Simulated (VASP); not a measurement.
# Mo (Im-3m) in VASP: single point with LDA

Aim: the single point of Mo with LDA.

Program: VASP 6.6.1. These are calculated values, not measurements. Logs are shortened: lines on timing, memory, paths and dates and some standing lists are left out, and cuts for length are marked.

### 1 The cell of the first run

It takes space group Im-3m (No. 229, cubic). The conventional cell has a = 3.161 Å, b = 3.161 Å, c = 3.161 Å, α = 90.00°, β = 90.00°, γ = 90.00°. Mo (site symmetry m-3m) has 14 Mo at 2.74 to 3.16 Å within 3.6 Å.

### 2 Single point, LDA

The input, INCAR:

```
SYSTEM = Mo
PREC = Accurate
ENCUT = 500
EDIFF = 1E-6
ISMEAR = 1
SIGMA = 0.1
LREAL = .FALSE.
LASPH = .TRUE.
NELM = 120
ALGO = Normal
ISIF = 2
LWAVE = .FALSE.
LCHARG = .FALSE.
GGA = CA
NBANDS = 126
GGA_COMPAT = .FALSE.
```

The input, KPOINTS:

```
Automatic mesh
0
G
  3 3 3
  0 0 0
```

The input, POSCAR:

```
Mo
1.0
    6.3226243330      0.0000000000      0.0000000000
    0.0000000000      6.3226243330      0.0000000000
    0.0000000000      0.0000000000      6.3226243330
Mo
16
Direct
    0.0000000000      0.0000000000      0.0000000000
    0.2500000000      0.2500000000      0.2500000000
    0.0000000000      0.0000000000      0.5000000000
    0.2500000000      0.2500000000      0.7500000000
    0.0000000000      0.5000000000      0.0000000000
    0.2500000000      0.7500000000      0.2500000000
    0.0000000000      0.5000000000      0.5000000000
    0.2500000000      0.7500000000      0.7500000000
    0.5000000000      0.0000000000      0.0000000000
    0.7500000000      0.2500000000      0.2500000000
    0.5000000000      0.0000000000      0.5000000000
    0.7500000000      0.2500000000      0.7500000000
    0.5000000000      0.5000000000      0.0000000000
    0.7500000000      0.7500000000      0.2500000000
    0.5000000000      0.5000000000      0.5000000000
    0.7500000000      0.7500000000      0.7500000000
```

Potentials or basis: VASP PAW LDA potentials, release 64 (Mo_sv).

Launch:

```bash
cat potpaw_LDA.64/Mo_sv/POTCAR > POTCAR
mpirun -np 1 vasp_std > vasp.out
```

OUTCAR:

```text
SYSTEM = Mo
   PREC = Accurate
   ENCUT = 500
   EDIFF = 1E-6
   ISMEAR = 1
   LREAL = .FALSE.
   LASPH = .TRUE.
   NELM = 120
   ISIF = 2
   GGA = CA

 ion  position               nearest neighbor table
   1  0.000  0.000  0.000-   2 2.74   4 2.74   6 2.74   8 2.74  10 2.74  12 2.74  14 2.74  16 2.74
                             5 3.16   9 3.16   3 3.16   3 3.16   5 3.16   9 3.16
   2  0.250  0.250  0.250-   1 2.74   3 2.74   5 2.74   7 2.74   9 2.74  11 2.74  13 2.74  15 2.74
                             4 3.16   6 3.16  10 3.16   4 3.16   6 3.16  10 3.16
   3  0.000  0.000  0.500-   2 2.74   4 2.74   6 2.74   8 2.74  10 2.74  12 2.74  14 2.74  16 2.74
                             1 3.16   7 3.16  11 3.16   1 3.16   7 3.16  11 3.16
   4  0.250  0.250  0.750-   1 2.74   3 2.74   5 2.74   7 2.74   9 2.74  11 2.74  13 2.74  15 2.74
                            12 3.16   2 3.16   8 3.16   2 3.16   8 3.16  12 3.16
   5  0.000  0.500  0.000-   2 2.74   4 2.74   6 2.74   8 2.74  10 2.74  12 2.74  14 2.74  16 2.74
                            13 3.16   7 3.16   1 3.16   7 3.16   1 3.16  13 3.16
   6  0.250  0.750  0.250-   1 2.74   3 2.74   5 2.74   7 2.74   9 2.74  11 2.74  13 2.74  15 2.74
                             2 3.16  14 3.16   8 3.16   8 3.16   2 3.16  14 3.16
   7  0.000  0.500  0.500-   2 2.74   4 2.74   6 2.74   8 2.74  10 2.74  12 2.74  14 2.74  16 2.74
                             3 3.16  15 3.16   5 3.16   5 3.16   3 3.16  15 3.16
   8  0.250  0.750  0.750-   1 2.74   3 2.74   5 2.74   7 2.74   9 2.74  11 2.74  13 2.74  15 2.74
                             6 3.16   4 3.16  16 3.16   6 3.16   4 3.16  16 3.16
   9  0.500  0.000  0.000-   2 2.74   4 2.74   6 2.74   8 2.74  10 2.74  12 2.74  14 2.74  16 2.74
                            13 3.16  11 3.16   1 3.16  11 3.16  13 3.16   1 3.16
  10  0.750  0.250  0.250-   1 2.74   3 2.74   5 2.74   7 2.74   9 2.74  11 2.74  13 2.74  15 2.74
                             2 3.16  14 3.16  12 3.16  12 3.16  14 3.16   2 3.16
  11  0.500  0.000  0.500-   2 2.74   4 2.74   6 2.74   8 2.74  10 2.74  12 2.74  14 2.74  16 2.74
                             3 3.16  15 3.16   9 3.16   9 3.16  15 3.16   3 3.16
  12  0.750  0.250  0.750-   1 2.74   3 2.74   5 2.74   7 2.74   9 2.74  11 2.74  13 2.74  15 2.74
                            10 3.16   4 3.16  16 3.16  10 3.16  16 3.16   4 3.16
  13  0.500  0.500  0.000-   2 2.74   4 2.74   6 2.74   8 2.74  10 2.74  12 2.74  14 2.74  16 2.74
                             5 3.16  15 3.16   9 3.16  15 3.16   9 3.16   5 3.16
  14  0.750  0.750  0.250-   1 2.74   3 2.74   5 2.74   7 2.74   9 2.74  11 2.74  13 2.74  15 2.74
                            10 3.16   6 3.16  16 3.16  16 3.16  10 3.16   6 3.16
  15  0.500  0.500  0.500-   2 2.74   4 2.74   6 2.74   8 2.74  10 2.74  12 2.74  14 2.74  16 2.74
                            13 3.16  11 3.16   7 3.16  13 3.16  11 3.16   7 3.16
  16  0.750  0.750  0.750-   1 2.74   3 2.74   5 2.74   7 2.74   9 2.74  11 2.74  13 2.74  15 2.74
                             8 3.16  14 3.16  12 3.16  14 3.16  12 3.16   8 3.16

  LATTYP: Found a simple cubic cell.
 ALAT       =     6.3226243330

  Lattice vectors:

 A1 = (   6.3226243330,   0.0000000000,   0.0000000000)
 A2 = (   0.0000000000,   6.3226243330,   0.0000000000)
 A3 = (   0.0000000000,   0.0000000000,   6.3226243330)

Analysis of symmetry for initial positions (statically):
=====================================================================
 Subroutine PRICEL returns following result:

  LATTYP: Found a body centered cubic cell.
 ALAT       =     3.1613121665

  Lattice vectors:

 A1 = (   1.5806560833,   1.5806560833,  -1.5806560832)
 A2 = (  -1.5806560833,   1.5806560832,   1.5806560832)
 A3 = (   1.5806560833,  -1.5806560832,   1.5806560833)

  16 primitive cells build up your supercell.

 Routine SETGRP: Setting up the symmetry group for a
 simple cubic supercell.

 Subroutine GETGRP returns: Found 48 space group operations
 (whereof 48 operations were pure point group operations)
 out of a pool of 48 trial point group operations.

The static configuration has the point symmetry O_h .

Analysis of symmetry for dynamics (positions and initial velocities):
=====================================================================
 Subroutine PRICEL returns following result:

  LATTYP: Found a body centered cubic cell.
 ALAT       =     3.1613121665

  Lattice vectors:

 A1 = (   1.5806560833,   1.5806560833,  -1.5806560832)
 A2 = (  -1.5806560833,   1.5806560832,   1.5806560832)
 A3 = (   1.5806560833,  -1.5806560832,   1.5806560833)

  16 primitive cells build up your supercell.

 Routine SETGRP: Setting up the symmetry group for a
 simple cubic supercell.

 Subroutine GETGRP returns: Found 48 space group operations
[... 31 lines left out ...]

 KPOINTS: Automatic mesh

Automatic generation of k-mesh.
 Grid dimensions read from file:
 generate k-points for:    3    3    3

 Generating k-lattice:

  Cartesian coordinates                     Fractional coordinates (reciprocal lattice)
     0.052720724  0.000000000  0.000000000     0.333333333  0.000000000  0.000000000
     0.000000000  0.052720724  0.000000000     0.000000000  0.333333333  0.000000000
     0.000000000  0.000000000  0.052720724     0.000000000  0.000000000  0.333333333

  Length of vectors
     0.052720724  0.052720724  0.052720724

  Shift w.r.t. Gamma in fractional coordinates (k-lattice)
     0.000000000  0.000000000  0.000000000

 Subroutine IBZKPT returns following result:
 ===========================================

 Found      4 irreducible k-points:

 Following reciprocal coordinates:
            Coordinates               Weight
  0.000000  0.000000  0.000000      1.000000
  0.333333  0.000000  0.000000      6.000000
  0.333333  0.333333  0.000000     12.000000
  0.333333  0.333333  0.333333      8.000000
   k-points           NKPTS =      4   k-points in BZ     NKDIM =      4   number of bands    NBANDS=    126
   number of dos      NEDOS =    301   number of ions     NIONS =     16
   total plane-waves  NPLWV = 110592
   dimension x,y,z NGX =    48 NGY =   48 NGZ =   48
   dimension x,y,z NGXF=    96 NGYF=   96 NGZF=   96
   ions per type =              16
   NGX,Y,Z   is equivalent  to a cutoff of  12.62, 12.62, 12.62 a.u.
   NGXF,Y,Z  is equivalent  to a cutoff of  25.24, 25.24, 25.24 a.u.
 SYSTEM =  Mo
   PREC   = accura    normal or accurate (medium, high low for compatibility)
   ISTART =      0    job   : 0-new  1-cont  2-samecut
   ICHARG =      2    charge: 1-file 2-atom 10-const
   ISPIN  =      1    spin polarized calculation?
   LNONCOLLINEAR =      F non collinear calculations
   LSORBIT =      F    spin-orbit coupling
   LASPH  =      T    aspherical Exc in radial PAW
   ENCUT  =  500.0 eV  36.75 Ry    6.06 a.u.  11.53 11.53 11.53*2*pi/ulx,y,z
   NELM   =    120;   NELMIN=  2; NELMDL= -5     # of ELM steps
   EDIFF  = 0.1E-05   stopping-criterion for ELM
   LREAL  =      F    real-space projection
   EDIFFG = 0.1E-04   stopping-criterion for IOM
   NSW    =      0    number of steps for IOM
   IBRION =     -1    ionic relax: 0-MD 1-quasi-New 2-CG
   NFREE  =      0    steps in history (QN), initial steepest desc. (CG)
   ISIF   =      2    stress and relaxation
   ISYM   =      2    0-nonsym 1-usesym 2-fastsym
   POTIM  = 0.5000    time-step for ionic-motion
   TEBEG  =    0.0;   TEEND  =   0.0 temperature during run
   PSTRESS=    0.0 pullay stress
   NELECT =     224.0000    total number of electrons
   NUPDOWN=      -1.0000    fix difference up-down
   EMIN   =  10.00;   EMAX   =-10.00  energy-range for DOS
   EFERMI =   0.00;   METHOD = LEGACY
   ISMEAR =     1;   SIGMA  =   0.10  broadening in eV -4-tet -1-fermi 0-gaus
   EFERMI_NEDOS =   21; number of points for ismear=-14 and -15
   IALGO  =     38    algorithm
   IMIX   =      4    mixing-type and parameters
     AMIX     =   0.40;   BMIX     =  1.00
     AMIX_MAG =   1.60;   BMIX_MAG =  1.00
  volume/ion in A,a.u.               =      15.80       106.60
  Fermi-wavevector in a.u.,A,eV,Ry     =   1.572510  2.971613 33.644326  2.472788
  Thomas-Fermi vector in A             =   2.673934
   LORBIT       =      0    0 simple, 1 ext, 2 COOP (PROOUT), +10 PAW based schemes
   GGA     = CA    functional components
   LHFCALC =     F    Hartree Fock is set to
   AEXX    =    0.0000 exact exchange contribution
   IVDW    =     0    specifies the selected vdW correction
   LEPSILON=     F    determine dielectric tensor
   LRPA    =     F    only Hartree local field effects (RPA)
 non-spin polarized calculation
 Methfessel and Paxton  Order N= 1 SIGMA  =   0.10
  energy-cutoff  :      500.00
  volume of cell :      252.75
 maximum number of plane-waves:      6443
 NGX is ok and might be reduce to    48

 number of electron     224.0000063 magnetization

 Free energy of the ion-electron system (eV)
  ---------------------------------------------------
  ext. energy  EPLUGINS =         0.00000000
  ---------------------------------------------------
  free energy    TOTEN  =      -193.93038023 eV

  energy without entropy =     -193.93130264  energy(sigma->0) =     -193.93068770

 E-fermi :  12.4591     XC(G=0): -13.5455

 val. band max:       12.0506628720   @ k =   0.3333   0.3333   0.0000
 cond. band min:      12.4814384219   @ k =   0.3333   0.0000   0.0000
 fundamental gap:      0.4307755499
 Fermi energy:        12.4590996147

 k-point     1 :       0.0000    0.0000    0.0000
  band No.  band energies     occupation
      1     -48.6426      2.00000
      2     -48.4038      2.00000
      3     -48.4038      2.00000
      4     -48.4038      2.00000
      5     -48.4038      2.00000
      6     -48.4038      2.00000
[... 497 lines left out ...]
    123      13.6838     -0.00000
    124      13.6880     -0.00000
 [bands above 124 left out]

------------------------ aborting loop because EDIFF is reached ----------------------------------------

  FORCE on cell =-STRESS in cart. coord.  units (eV):
  Direction    XX          YY          ZZ          XY          YZ          ZX
  --------------------------------------------------------------------------------------
  -------------------------------------------------------------------------------------
  Total      -18.3984554    -18.3984554    -18.3984554     -0.0000000      0.0000000     -0.0000000
  in kB     -116.6271897   -116.6271897   -116.6271897     -0.0000000      0.0000000     -0.0000000
  external PRESSURE =    -116.6271897 kB  Pullay stress =       0.0000000 kB

 VOLUME and BASIS-vectors are now :
 -----------------------------------------------------------------------------
  energy-cutoff  :      500.00
  volume of cell :      252.75
      direct lattice vectors                 reciprocal lattice vectors
     6.322624333  0.000000000  0.000000000     0.158162172  0.000000000  0.000000000
     0.000000000  6.322624333  0.000000000     0.000000000  0.158162172  0.000000000
     0.000000000  0.000000000  6.322624333     0.000000000  0.000000000  0.158162172

 POSITION                                       TOTAL-FORCE (eV/Angst)
 -----------------------------------------------------------------------------------
      0.00000      0.00000      0.00000         0.000000      0.000000     -0.000000
      1.58066      1.58066      1.58066        -0.000000     -0.000000      0.000000
      0.00000      0.00000      3.16131         0.000000     -0.000000      0.000000
      1.58066      1.58066      4.74197        -0.000000      0.000000     -0.000000
      0.00000      3.16131      0.00000         0.000000      0.000000      0.000000
      1.58066      4.74197      1.58066         0.000000      0.000000     -0.000000
[... 8 lines left out ...]
      3.16131      3.16131      3.16131        -0.000000     -0.000000     -0.000000
      4.74197      4.74197      4.74197        -0.000000      0.000000      0.000000
 -----------------------------------------------------------------------------------
    total drift:                                0.000000      0.000000      0.000000

  FREE ENERGIE OF THE ION-ELECTRON SYSTEM (eV)
  ---------------------------------------------------
  free  energy   TOTEN  =      -193.9303802267 eV

  energy  without entropy=     -193.9313026443  energy(sigma->0) =     -193.93068770
```

Run time: 1.9 min. Hardware: 1 thread of Intel Xeon 8481C, shared host; peak memory 0.29 GiB.

What came out:

```yaml
Free_energy: -193.9304 eV
Pressure: -11.7 GPa
Band_gap_on_the_k_mesh: zero (filled and empty bands touch)
```

Caveat: the cell stands under tension.

The gap in the log of VASP goes by the Fermi energy; the results here count the filled bands.